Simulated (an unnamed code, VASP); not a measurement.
# Ge in VASP and in the unnamed code

```
CELL_PARAMETERS angstrom
3.99697 0.00000 0.00000
-1.99848 3.46148 0.00000
0.00000 0.00000 6.89320
ATOMIC_POSITIONS crystal
Ge 0.66667 0.33333 0.06511
Ge 0.33333 0.66667 0.56511
Ge 0.66667 0.33333 0.43489
Ge 0.33333 0.66667 0.93489
```

Change from the starting cell: strain along c alone, the other axes held, atoms relaxed: +4.5 %.

Alike in both runs: functional PBEsol; k mesh 18 × 18 × 8; occupations gaussian, width 0.1 eV; no spin polarisation.

The unnamed code relaxed the structure, and its values are those at the end. VASP's run is a single point on that final structure, the one shown.

|  | VASP | unnamed code |
| --- | --- | --- |
| version | VASP 6.6.1 | unnamed code |
| potentials or method | VASP PAW PBE potentials, release 64 (Ge_d) | scalar-relativistic, plane waves, PAW |
| plane-wave cutoff (eV) | 520 | 420 |
| valence electrons in the cell | 56 | 56 |

|  | VASP | unnamed code | unnamed code less VASP |
| --- | --- | --- | --- |
| gap on the k mesh at the Fermi level (eV) | none | none | - |
| pressure (GPa) | -2.7 | -2.7 | +0.06 |

VASP's potentials were made for PBE, not for PBEsol. A gap of «none» marks a metal or a gap that the smearing closes. The unnamed code's warnings: stress scf threshold loose.

Time and hardware:

- unnamed code: 39 s of wall time on 1 thread of an Intel Xeon 6975P-C (Granite Rapids), started by `dft run input.yaml --threads 1 --pin off --max-ram 2560MiB --backend cpu --events-out ev --progress --plain --runs-dir out`.

Each time is that of a single run on a shared host, so it is rough. The unnamed code's time covers its whole relaxation, of 3 steps. The unnamed code was a development build. These times show the scale of the cost.
